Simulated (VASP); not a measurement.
The system is AlGaBi2.

```
CELL_PARAMETERS angstrom
4.51305 0.00000 0.00000
0.00000 4.51305 0.00000
0.00000 0.00000 6.33535
ATOMIC_POSITIONS crystal
Al 0.00000 0.00000 0.00000
Bi 0.00000 0.50000 0.25042
Bi 0.50000 0.00000 0.74958
Ga 0.50000 0.50000 0.50000
```

Base run:

| Property | Result |
| --- | --- |
| Program | VASP 6.6.1 |
| Functional | PBE |
| Potentials or basis | VASP PAW PBE potentials, release 64 (Al, Bi_d, Ga_d) |
| Cutoff | 500 eV |
| k mesh | 4 × 4 × 4 |
| Occupations | fermi-dirac, width 0.02 eV |
| Spin | no spin polarisation |

Its results: band gap on the k mesh zero (bands 23 and 24 overlap by 0.29 eV); pressure 1.7 GPa; largest force 0.074 eV/Å.

**Question.** The run is repeated on the same cell with these changes: further incar settings from ALGO = Normal; EDIFF = 1e-06; NBANDS = 31; ISYM = 0 to ALGO = Normal; EDIFF = 1e-06; NBANDS = 31; dispersion from none to D4. What comes out?

**Answer.** Band gap on the k mesh zero (bands 23 and 24 overlap by 0.29 eV); pressure -0.2 GPa; largest force 0.077 eV/Å.

Caveats: spin-orbit coupling is left out, which moves the levels of the heavy elements.

Wall time of the runs with 4 atoms in the input: PBE+D4 single point, 86 s; PBE single point, 2.1 min. They ran on one MPI rank of Intel Xeon 8481C. Launch command: `mpirun -np 1 vasp_std > vasp.out`. Each time covers all that its run computed. The hosts were shared, so the times are rough.
